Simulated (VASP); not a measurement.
# Li2Pt2Au (P1) in VASP: a series of runs

Li2Pt2Au is run at these levels: PBE; tasks: single point.

All numbers are computed with VASP 6.6.1; they aren't measurements. Logs are shortened: lines on timing, memory, paths and dates and some standing lists are left out, and cuts for length are marked.

### 1 The cell of the first run

The typed cell holds 5 atoms: a = 3.346 Å, b = 4.206 Å, c = 5.907 Å, α = 69.14°, β = 73.55°, γ = 90.00°.

### 2 Single point, PBE

The input, INCAR:

```
ALGO     = Normal         # electronic algorithm
EDIFF    = 1E-6           # SCF threshold, eV
ENCUT    = 650            # plane-wave cutoff, eV
GGA      = PE             # functional
GGA_COMPAT= False        
ISIF     = 2              # what is computed and relaxed
ISMEAR   = 0              # smearing method
LASPH    = True           # aspherical terms in the spheres
LCHARG   = False          # write CHGCAR
LREAL    = False          # projectors in reciprocal space
LWAVE    = False          # write WAVECAR
NBANDS   = 26             # bands
NELM     = 120            # most SCF steps
PREC     = Accurate       # precision mode
SIGMA    = 0.1            # smearing width, eV
```

The input, KPOINTS:

```
k-points
0
Gamma
  5 4 3
```

The input, POSCAR:

```
Li2Pt2Au
1.0
    0.0000000000      3.3457380000      0.0000000000
    4.2060700000      0.0000000000      0.0000000000
    2.1030350000      1.6728690000     -5.2598370000
Au Li Pt
1 2 2
Direct
    0.0023846576      0.0679998150      0.0022025397
    0.5297052998      0.3460015082      0.1915576471
    0.4419727761      0.6354690848      0.8135735005
    0.7018799675      0.1958112225      0.6118121151
    0.2967198946      0.7361919621      0.3857815366
```

Potentials or basis: VASP PAW PBE potentials, release 64 (Au, Li_sv, Pt).

Run with:

```
$ cat potpaw_PBE.64/Au/POTCAR potpaw_PBE.64/Li_sv/POTCAR potpaw_PBE.64/Pt/POTCAR > POTCAR
$ mpirun -np 1 vasp_std > vasp.out
```

OUTCAR:

```text
EDIFF = 1E-6
   ENCUT = 650
   GGA = PE
   ISIF = 2
   ISMEAR = 0
   LASPH = True
   LREAL = False
   NELM = 120
   PREC = Accurate

 ion  position               nearest neighbor table
   1  0.002  0.068  0.002-   2 2.25   3 2.51   4 2.65   5 2.66   4 2.67   3 2.69   5 2.72   2 2.79
                             2 3.09
   2  0.530  0.346  0.192-   3 2.23   1 2.25   5 2.33   5 2.43   4 2.57   1 2.79   4 3.04   1 3.09

   3  0.442  0.635  0.814-   2 2.23   4 2.27   1 2.51   4 2.56   5 2.59   1 2.69
   4  0.702  0.196  0.612-   3 2.27   3 2.56   2 2.57   1 2.65   1 2.67   5 2.69   5 2.77   2 3.04
                             5 3.13   5 3.20
   5  0.297  0.736  0.386-   2 2.33   2 2.43   3 2.59   1 2.66   4 2.69   1 2.72   4 2.77   4 3.13
                             4 3.20

  LATTYP: Found a body centered orthorhombic cell.
 ALAT       =     3.3457380000
 B/A-ratio  =     1.2571426693
 C/A-ratio  =     3.1442013690

  Lattice vectors:

 A1 = (   2.1030350000,   1.6728690000,   5.2598370000)
 A2 = (  -2.1030350000,  -1.6728690000,   5.2598370000)
 A3 = (   2.1030350000,  -1.6728690000,  -5.2598370000)

Analysis of symmetry for initial positions (statically):
=====================================================================
 Subroutine PRICEL returns:
 Original cell was already a primitive cell.

 Routine SETGRP: Setting up the symmetry group for a
 body centered orthorhombic supercell.

 Subroutine GETGRP returns: Found  1 space group operations
 (whereof  1 operations were pure point group operations)
 out of a pool of  8 trial point group operations.

The static configuration has the point symmetry C_1 .

Analysis of symmetry for dynamics (positions and initial velocities):
=====================================================================
 Subroutine PRICEL returns:
 Original cell was already a primitive cell.

 Routine SETGRP: Setting up the symmetry group for a
 body centered orthorhombic supercell.

 Subroutine GETGRP returns: Found  1 space group operations
 (whereof  1 operations were pure point group operations)
 out of a pool of  8 trial point group operations.

The dynamic configuration has the point symmetry C_1 .

 Subroutine INISYM returns: Found  1 space group operations
 (whereof  1 operations are pure point group operations),
 and found     1 'primitive' translations

----------------------------------------------------------------------------------------

                                     Primitive cell

  volume of cell :      74.0186

  direct lattice vectors                    reciprocal lattice vectors
     0.000000000  3.345738000  0.000000000     0.000000000  0.298887719  0.095059980
     4.206070000  0.000000000  0.000000000     0.237751630  0.000000000  0.095059980
     2.103035000  1.672869000 -5.259837000     0.000000000  0.000000000 -0.190119960

  length of vectors
     3.345738000  4.206070000  5.906533008     0.313640349  0.256051240  0.190119960

  position of ions in fractional coordinates (direct lattice)
     0.002384658  0.067999815  0.002202540
     0.529705300  0.346001508  0.191557647
     0.441972776  0.635469085  0.813573500
     0.701879967  0.195811222  0.611812115
     0.296719895  0.736191962  0.385781537

  ion indices of the primitive-cell ions
   primitive index   ion index
                 1           1
                 2           2
                 3           3
                 4           4
                 5           5

----------------------------------------------------------------------------------------

 KPOINTS: k-points

Automatic generation of k-mesh.
 Grid dimensions read from file:
 generate k-points for:    5    4    3

 Generating k-lattice:

  Cartesian coordinates                     Fractional coordinates (reciprocal lattice)
     0.000000000  0.059777544  0.019011996     0.200000000  0.000000000 -0.000000000
     0.059437908  0.000000000  0.023764995     0.000000000  0.250000000 -0.000000000
     0.000000000  0.000000000 -0.063373320     0.000000000  0.000000000  0.333333333

  Length of vectors
     0.062728070  0.064012810  0.063373320

  Shift w.r.t. Gamma in fractional coordinates (k-lattice)
     0.000000000  0.000000000  0.000000000

 -----------------------------------------------------------------------------
|                                                                             |
|           W    W    AA    RRRRR   N    N  II  N    N   GGGG   !!!           |
|           W    W   A  A   R    R  NN   N  II  NN   N  G    G  !!!           |
|           W    W  A    A  R    R  N N  N  II  N N  N  G       !!!           |
|           W WW W  AAAAAA  RRRRR   N  N N  II  N  N N  G  GGG   !            |
|           WW  WW  A    A  R   R   N   NN  II  N   NN  G    G                |
|           W    W  A    A  R    R  N    N  II  N    N   GGGG   !!!           |
|                                                                             |
|     Your reciprocal lattice and k-lattice belong to different lattice       |
|     classes:                                                                |
|                                                                             |
|        The reciprocal lattice is face-centered orthorhombic,                |
|        whereas your k-lattice is triclinic.                                 |
|                                                                             |
|     Results are often still useful ...                                      |
|                                                                             |
 -----------------------------------------------------------------------------

 WARNING: IBZKPT: internal override: KBLOWUP is changed to .FALSE.
      ... skipping the blow-up phase ...

 Subroutine IBZKPT returns following result:
 ===========================================

 Found     31 irreducible k-points:

 Following reciprocal coordinates:
            Coordinates               Weight
  0.000000  0.000000  0.000000      1.000000
  0.200000  0.000000  0.000000      2.000000
  0.400000  0.000000  0.000000      2.000000
  0.000000  0.250000  0.000000      2.000000
  0.200000  0.250000  0.000000      2.000000
  0.400000  0.250000  0.000000      2.000000
[... 16 lines left out ...]
  0.200000  0.500000  0.333333      2.000000
  0.400000  0.500000  0.333333      2.000000
 [... further k-points ...]
   k-points           NKPTS =     31   k-points in BZ     NKDIM =     31   number of bands    NBANDS=     26
   number of dos      NEDOS =    301   number of ions     NIONS =      5
   total plane-waves  NPLWV =  50400
   dimension x,y,z NGX =    28 NGY =   36 NGZ =   50
   dimension x,y,z NGXF=    56 NGYF=   72 NGZF=  100
   ions per type =               1   2   2
   NGX,Y,Z   is equivalent  to a cutoff of  13.91, 14.23, 14.07 a.u.
   NGXF,Y,Z  is equivalent  to a cutoff of  27.83, 28.46, 28.15 a.u.
 SYSTEM =  unknown system
   PREC   = accura    normal or accurate (medium, high low for compatibility)
   ISTART =      0    job   : 0-new  1-cont  2-samecut
   ICHARG =      2    charge: 1-file 2-atom 10-const
   ISPIN  =      1    spin polarized calculation?
   LNONCOLLINEAR =      F non collinear calculations
   LSORBIT =      F    spin-orbit coupling
   LASPH  =      T    aspherical Exc in radial PAW
   ENCUT  =  650.0 eV  47.77 Ry    6.91 a.u.   6.96  8.74 12.28*2*pi/ulx,y,z
   NELM   =    120;   NELMIN=  2; NELMDL= -5     # of ELM steps
   EDIFF  = 0.1E-05   stopping-criterion for ELM
   LREAL  =      F    real-space projection
   EDIFFG = 0.1E-04   stopping-criterion for IOM
   NSW    =      0    number of steps for IOM
   IBRION =     -1    ionic relax: 0-MD 1-quasi-New 2-CG
   NFREE  =      0    steps in history (QN), initial steepest desc. (CG)
   ISIF   =      2    stress and relaxation
   ISYM   =      2    0-nonsym 1-usesym 2-fastsym
   POTIM  = 0.5000    time-step for ionic-motion
   TEBEG  =    0.0;   TEEND  =   0.0 temperature during run
   PSTRESS=    0.0 pullay stress
   NELECT =      37.0000    total number of electrons
   NUPDOWN=      -1.0000    fix difference up-down
   EMIN   =  10.00;   EMAX   =-10.00  energy-range for DOS
   EFERMI =   0.00;   METHOD = LEGACY
   ISMEAR =     0;   SIGMA  =   0.10  broadening in eV -4-tet -1-fermi 0-gaus
   EFERMI_NEDOS =   21; number of points for ismear=-14 and -15
   IALGO  =     38    algorithm
   IMIX   =      4    mixing-type and parameters
     AMIX     =   0.40;   BMIX     =  1.00
     AMIX_MAG =   1.60;   BMIX_MAG =  1.00
  volume/ion in A,a.u.               =      14.80        99.90
  Fermi-wavevector in a.u.,A,eV,Ry     =   1.299257  2.455240 22.967581  1.688070
  Thomas-Fermi vector in A             =   2.430533
   LORBIT       =      0    0 simple, 1 ext, 2 COOP (PROOUT), +10 PAW based schemes
   GGA     = PE    functional components
   LHFCALC =     F    Hartree Fock is set to
   AEXX    =    0.0000 exact exchange contribution
   IVDW    =     0    specifies the selected vdW correction
   LEPSILON=     F    determine dielectric tensor
   LRPA    =     F    only Hartree local field effects (RPA)
 non-spin polarized calculation
 Gauss-broadening in eV      SIGMA  =   0.10
  energy-cutoff  :      650.00
  volume of cell :       74.02
 maximum number of plane-waves:      2804
   NGX = 13   NGY = 17   NGZ = 25

 number of electron      37.0000001 magnetization

 Free energy of the ion-electron system (eV)
  ---------------------------------------------------
  ext. energy  EPLUGINS =         0.00000000
  ---------------------------------------------------
  free energy    TOTEN  =       -19.59215536 eV

  energy without entropy =      -19.57943188  energy(sigma->0) =      -19.58579362

 E-fermi :   6.9378     XC(G=0): -11.3449

 val. band max:        6.9338828414   @ k =   0.4000   0.5000   0.0000
 cond. band min:       6.9676967188   @ k =   0.0000   0.5000   0.3333
 fundamental gap:      0.0338138774
 Fermi energy:         6.9378073183

 k-point     1 :       0.0000    0.0000    0.0000
  band No.  band energies     occupation
      1     -38.6974      2.00000
      2     -38.5092      2.00000
      3      -0.9330      2.00000
      4       1.1512      2.00000
      5       1.8259      2.00000
      6       1.8920      2.00000
[... 18 lines left out ...]
     25      15.5229      0.00000
     26      15.8589      0.00000

 k-point     2 :       0.2000    0.0000    0.0000
  band No.  band energies     occupation
      1     -38.6962      2.00000
      2     -38.5087      2.00000
      3      -0.2330      2.00000
      4       1.5768      2.00000
      5       1.7682      2.00000
      6       1.9249      2.00000
[... 18 lines left out ...]
     25      14.4983      0.00000
     26      15.9625      0.00000

 k-point     3 :       0.4000    0.0000    0.0000
  band No.  band energies     occupation
      1     -38.6943      2.00000
      2     -38.5080      2.00000
      3       1.0357      2.00000
      4       1.4960      2.00000
      5       1.7968      2.00000
      6       2.0564      2.00000
[... 18 lines left out ...]
     25      14.8873      0.00000
     26      15.8185      0.00000

 k-point     4 :       0.0000    0.2500    0.0000
  band No.  band energies     occupation
      1     -38.6968      2.00000
      2     -38.5088      2.00000
      3      -0.4789      2.00000
      4       1.1454      2.00000
      5       1.8582      2.00000
      6       1.8944      2.00000
[... 18 lines left out ...]
     25      16.4264      0.00000
     26      17.6055      0.00000
[... 496 lines left out ...]
      1     -38.6963      2.00000
      2     -38.5085      2.00000
      3      -0.0867      2.00000
      4       1.3099      2.00000
      5       1.7759      2.00000
      6       1.8539      2.00000
[... 18 lines left out ...]
     25      16.8784      0.00000
     26      17.7779      0.00000

 k-point    23 :       0.2000    0.5000    0.3333
  band No.  band energies     occupation
      1     -38.6953      2.00000
      2     -38.5080      2.00000
      3       0.6018      2.00000
      4       1.4644      2.00000
      5       1.7317      2.00000
      6       1.9637      2.00000
[... 18 lines left out ...]
     25      15.2409      0.00000
     26      17.1888      0.00000

 k-point    24 :       0.4000    0.5000    0.3333
  band No.  band energies     occupation
      1     -38.6936      2.00000
      2     -38.5071      2.00000
      3       1.1097      2.00000
      4       1.4467      2.00000
      5       1.7136      2.00000
      6       2.0013      2.00000
[... 18 lines left out ...]
     25      13.5941      0.00000
     26      14.7190      0.00000

 [... further k-points ...]
[... 5 lines left out ...]
  --------------------------------------------------------------------------------------
  -------------------------------------------------------------------------------------
  Total        4.9717817     -0.1915358      4.7916194     -0.3809352     -0.1583086      1.0129755
  in kB      107.6172581     -4.1459088    103.7175347     -8.2455765     -3.4266864     21.9264737
  external PRESSURE =      69.0629613 kB  Pullay stress =       0.0000000 kB

 VOLUME and BASIS-vectors are now :
 -----------------------------------------------------------------------------
  energy-cutoff  :      650.00
  volume of cell :       74.02
      direct lattice vectors                 reciprocal lattice vectors
     0.000000000  3.345738000  0.000000000     0.000000000  0.298887719  0.095059980
     4.206070000  0.000000000  0.000000000     0.237751630  0.000000000  0.095059980
     2.103035000  1.672869000 -5.259837000     0.000000000  0.000000000 -0.190119960

 POSITION                                       TOTAL-FORCE (eV/Angst)
 -----------------------------------------------------------------------------------
      0.29064      0.01166     -0.01158        -1.252964      0.319214      0.065462
      1.85816      2.09271     -1.00756         0.629508     -0.284243     -0.685804
      4.38380      2.83973     -4.27926        -0.452987     -0.236881      0.275679
      2.11026      3.37179     -3.21803         0.636628      0.323111      1.286562
      3.90779      1.63811     -2.02915         0.439816     -0.121201     -0.941899
 -----------------------------------------------------------------------------------
    total drift:                               -0.000398      0.000053     -0.000458

  FREE ENERGIE OF THE ION-ELECTRON SYSTEM (eV)
  ---------------------------------------------------
  free  energy   TOTEN  =       -19.5921553567 eV

  energy  without entropy=      -19.5794318832  energy(sigma->0) =      -19.58579362
```

Run time: 79 s. Hardware: 1 thread of Intel Xeon 8481C, shared host; peak memory 0.27 GiB.

What came out:

- Free energy: -19.5922 eV
- Pressure: 6.9 GPa
- Largest force: 1.471 eV/Å
- Band gap on the k mesh: zero (an odd number of electrons rules out a gap without spin polarisation)

Forces in eV/Å, atoms in the order of the input:
```
Au  -1.253  0.319  0.065
Li   0.630 -0.284 -0.686
Li  -0.453 -0.237  0.276
Pt   0.637  0.323  1.287
Pt   0.440 -0.121 -0.942
```

Levels at points of the mesh, in eV from the Fermi level:
| k point | band 16 | band 17 | band 18 | band 19 | band 20 | band 21 | band 22 | band 23 |
| --- | --- | --- | --- | --- | --- | --- | --- | --- |
| (0.00, 0.00, 0.00) | -1.14 | -0.92 | -0.21 | -0.17 | 0.94 | 3.54 | 4.24 | 6.78 |
| (0.00, 0.50, 0.00) | -1.30 | -1.11 | -1.02 | -0.20 | 0.32 | 1.02 | 2.99 | 8.47 |

Caveat: the k points lie up to 0.40 Å⁻¹ apart, too coarse for converged energies and pressures of a metal; spin-orbit coupling is left out, which moves the levels of the heavy elements; forces of over 1 eV/Å act on the atoms, so gaps and moduli don't describe the material at rest.

### 3 Single point, PBE

INCAR is that of step 2.

KPOINTS is that of step 2.

The input, POSCAR:

```
Li2Pt2Au
1.0
    0.0000000000      3.3457380000      0.0000000000
    4.2060700000      0.0000000000      0.0000000000
    2.1030350000      1.6728690000     -5.2598370000
Au Li Pt
1 2 2
Direct
    0.0157429413      0.0985736283      0.0026458995
    0.4048571534      0.2873107088      0.1808767078
    0.2727989891      0.6946302227      0.8532348056
    0.7532467750      0.2386532836      0.5288026986
    0.2423257856      0.6624644116      0.4673123901
```

Potentials or basis: VASP PAW PBE potentials, release 64 (Au, Li_sv, Pt).

Run with:

```
$ cat potpaw_PBE.64/Au/POTCAR potpaw_PBE.64/Li_sv/POTCAR potpaw_PBE.64/Pt/POTCAR > POTCAR
$ mpirun -np 1 vasp_std > vasp.out
```

Run time: 73 s. Hardware: 1 thread of Intel Xeon 8481C, shared host; peak memory 0.27 GiB.

It converged, with:

```
Free energy            : -18.3604 eV
Pressure               : 15.9 GPa
Largest force          : 5.782 eV/Å
Band gap on the k mesh : zero (an odd number of electrons rules out a gap without spin polarisation)
```

Forces on the atoms (eV/Å):
```
Au  -0.783 -1.027  0.139
Li   1.091  0.921 -1.179
Li  -0.156  0.496  0.655
Pt  -5.149 -2.438 -0.987
Pt   4.997  2.049  1.372
```

Stress tensor (GPa, compression positive):
```
25.42  8.85  0.71
 8.85 18.99  0.04
 0.71  0.04  3.39
```

Levels at points of the mesh, in eV from the Fermi level:
| k point | band 14 | band 15 | band 16 | band 17 | band 18 | band 19 | band 20 | band 21 | band 22 | band 23 |
| --- | --- | --- | --- | --- | --- | --- | --- | --- | --- | --- |
| (0.00, 0.00, 0.00) | -1.77 | -1.55 | -0.99 | -0.68 | -0.39 | 0.93 | 1.15 | 3.08 | 3.69 | 6.26 |
| (0.00, 0.50, 0.00) | -2.57 | -2.41 | -1.98 | -1.28 | -0.72 | -0.47 | -0.35 | 0.90 | 4.83 | 7.58 |

Caveat: the k points lie up to 0.40 Å⁻¹ apart, too coarse for converged energies and pressures of a metal; spin-orbit coupling is left out, which moves the levels of the heavy elements; forces of over 1 eV/Å act on the atoms, so gaps and moduli don't describe the material at rest.

The gap in the log of VASP goes by the Fermi energy; the results here count the filled bands.